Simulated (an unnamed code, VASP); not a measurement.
Si: VASP beside the unnamed code

```
Si
1.0
     2.71547   -2.71547    0.00000
     2.71547    0.00000   -2.71547
     5.25773    5.25773    5.25773
Si
6
Direct
  0.66667 0.66667 0.55948
  0.00000 0.00000 0.21516
  0.33333 0.33333 0.90379
  0.66667 0.66667 0.81771
  0.00000 0.00000 0.47340
  0.33333 0.33333 0.12908
```

Alike in both runs: task single point; functional r2SCAN; k mesh 8 × 8 × 3; occupations gaussian, width 0.05 eV; no spin polarisation.

|  | VASP | unnamed code |
| --- | --- | --- |
| version | VASP 6.6.1 | unnamed code |
| potentials or method | VASP PAW PBE potentials, release 64 (Si) | scalar-relativistic, plane waves, PAW |
| plane-wave cutoff (eV) | 520 | 500 |
| valence electrons in the cell | 24 | 24 |

The unnamed code gave:

- gap on the k mesh at the Fermi level (eV): 0.67
- least direct gap on the mesh (eV): 1.77
- pressure (GPa): 5.9
- traceless stress, the component that is largest in VASP (GPa): 4.82
- rms of the force components (eV/Å): 1.559

Question: Which values does VASP return?

Answer: gap on the k mesh at the Fermi level (eV): 0.69; least direct gap on the mesh (eV): 1.78; pressure (GPa): 5.6; traceless stress, the component that is largest in VASP (GPa): 4.81; rms of the force components (eV/Å): 1.549.

VASP's potentials were made for PBE, not for r2SCAN. Atom by atom the forces differ by 0.010 eV/Å (rms over components).

Run times:

|  | VASP | unnamed code |
| --- | --- | --- |
| wall time | not given | 5.8 s |
| run on | 1 core | 2 threads |
| processor | Intel Xeon 8259CL | Arm Neoverse V1 |
| launch command | `mpirun -np 1 vasp_std > vasp.out` | `dft run input.yaml --threads 2 --pin off --max-ram 5120MiB --backend cpu --events-out ev --progress --plain --runs-dir out` |

Each time is that of a single run on a shared host, so it is rough. A time includes anything else that the run computed. The unnamed code was a development build.
